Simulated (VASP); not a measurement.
**ScTeI4: single point with PBE**

The system is ScTeI4.

```xyz
6
Lattice="8.8667 0.0000 0.0000 -4.4334 7.6788 0.0000 0.0000 0.0000 5.6103" Properties=species:S:1:pos:R:3 pbc="T T T"
Sc    0.0000    5.1192    0.0000
Te    0.0000    5.1192    2.8052
I     4.4334    2.5596    2.8052
I     2.3836    3.7430    0.0000
I     4.4334    0.1928    0.0000
I     6.4831    3.7430    0.0000
```

The cell was generated, and may not be a known phase.

```
Program                : VASP 6.6.1
Task                   : single point
Functional             : PBE
Potentials or basis    : VASP PAW PBE potentials, release 64 (Sc_sv, Te, I)
Cutoff                 : 520 eV
k mesh                 : 3 × 3 × 4
Occupations            : gaussian, width 0.1 eV
Spin                   : collinear spin
Starting moments       : [1.0, 0.0, 0.0, 0.0, 0.0, 0.0] μB
Dipole correction      : no
Further INCAR settings : ALGO = Normal; EDIFF = 1e-06; NBANDS = 36
```

- Pressure: 0.0 GPa
- Largest force: 0.010 eV/Å
- Net moment: 0.82 μB per cell
- Site moments: Sc -0.02; Te +0.29; I +0.02, +0.06 (each value once) μB
- Valence electrons inside the program's atomic spheres: Sc 9.40; Te 3.35; I 4.18, 4.26 (each value once)

Forces on the atoms (eV/Å):
```
Sc   0.000  0.000  0.000
Te   0.000  0.000  0.000
I    0.000  0.000  0.000
I   -0.009  0.005  0.000
I    0.000 -0.010  0.000
I    0.009  0.005  0.000
```

Stress tensor (GPa, compression positive):
```
-0.01  0.00  0.00
 0.00 -0.01  0.00
 0.00  0.00  0.10
```

Levels at points of the mesh, in eV from the Fermi level:
Spin up:
| k point | band 19 | band 20 | band 21 | band 22 | band 23 | band 24 | band 25 | band 26 | band 27 | band 28 |
| --- | --- | --- | --- | --- | --- | --- | --- | --- | --- | --- |
| (0.00, 0.00, 0.00) | -1.13 | -1.13 | -0.86 | -0.18 | -0.18 | 0.50 | 2.16 | 2.16 | 2.80 | 3.02 |
| (0.00, 0.00, 0.50) | -1.13 | -1.13 | -0.84 | -0.29 | 0.36 | 0.36 | 2.88 | 2.88 | 2.97 | 2.97 |
Spin down:
```csv
k point,band 19,band 20,band 21,band 22,band 23,band 24,band 25,band 26
"(0.00, 0.00, 0.00)",-0.93,-0.93,-0.82,0.07,0.07,0.55,2.15,2.15
"(0.00, 0.00, 0.50)",-0.93,-0.93,-0.80,-0.32,0.56,0.56,2.88,2.88
```

It took 7.5 min on 1 thread of AMD EPYC 7R43 64-Core Processor (Zen 3), with other jobs on the host, peak memory 0.71 GiB.

Caveat: a moment this small can come from the mesh or the smearing; spin-orbit coupling is left out, which moves the levels of the heavy elements.
